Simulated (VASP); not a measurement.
Crystal: B2Ru3.

```
CELL_PARAMETERS angstrom
2.94806 0.00649 -0.02883
0.01124 5.11275 -0.04428
-0.07463 -0.06618 7.62047
ATOMIC_POSITIONS crystal
B 0.51157 0.16492 0.82297
B 0.02882 0.68003 0.80027
B 0.97198 0.32586 0.19218
B 0.49091 0.84462 0.17655
Ru 0.48616 0.15616 0.36717
Ru 0.00522 0.65020 0.35391
Ru 0.01350 0.33983 0.64129
Ru 0.48468 0.84912 0.64097
Ru 0.00429 0.99613 0.00029
Ru 0.50286 0.49312 0.00440
```

```yaml
Program: VASP 6.6.1
Task: relaxation of cell and atoms
Functional: PBE
Potentials_or_basis: VASP PAW PBE potentials, release 64 (B, Ru_pv)
Cutoff: 600 eV
k_mesh: 8 × 4 × 4
Occupations: gaussian, width 0.2 eV
Spin: no spin polarisation
```

At the start: pressure -7.4 GPa; volume 11.48 Å³/atom.

Q: Where does the relaxation end?

A: Over 19 steps the energy falls by 51.2 meV/atom and the volume is 11.12 Å³/atom (-3.2 %); space group P1 (No. 1, to 0.1 Å) before, P-3m1 (No. 164, to 0.1 Å).

Step by step:
```
step  energy change (eV)  largest force (eV/Å)  pressure (GPa)  volume (Å³)
   1              0.0000                1.5607           -7.41       114.84
   2             -0.1862                0.8669           14.88       106.23
   3             -0.2999                1.0074            5.42       109.35
   4             -0.4558                0.4943           -0.26       111.41
   5             -0.4606                0.3751            0.44       111.10
   6             -0.4854                0.2353           -1.18       111.63
   7             -0.4881                0.1873           -1.89       111.88
   8             -0.4986                0.2284            0.78       110.83
   9             -0.4987                0.2201            0.55       110.91
  10             -0.5044                0.1222            0.41       111.00
  11             -0.5076                0.0972            0.21       111.11
  12             -0.5092                0.0598           -0.32       111.33
  13             -0.5095                0.0433           -0.74       111.50
  14             -0.5104                0.0462           -0.53       111.41
  15             -0.5110                0.0585           -0.21       111.30
  16             -0.5105                0.1001            0.44       111.06
  17             -0.5111                0.0677           -0.03       111.23
  18             -0.5114                0.0458            0.01       111.21
  19             -0.5117                0.0197            0.19       111.15
```

Final structure:
```
B Ru
1.0
     2.93299   -0.00608   -0.00618
    -0.01113    5.06726    0.00298
    -0.01561    0.00351    7.47892
B Ru
4 6
Direct
  0.50033 0.16743 0.81123
  0.99978 0.66640 0.81172
  0.99961 0.33358 0.18884
  0.50013 0.83363 0.18826
  0.49871 0.16706 0.35724
  0.99860 0.66791 0.35744
  0.00090 0.33416 0.64244
  0.50082 0.83400 0.64282
  0.00129 0.99806 0.99941
  0.49983 0.49777 0.00060
```

The PBE cell relaxation behind this (10 atoms in its input) needed 1.7 h of wall time on one MPI rank of virtual AMD Turin. The command was `mpirun -np 1 vasp_std > vasp.out`. The host was shared with other jobs, which can slow a run.
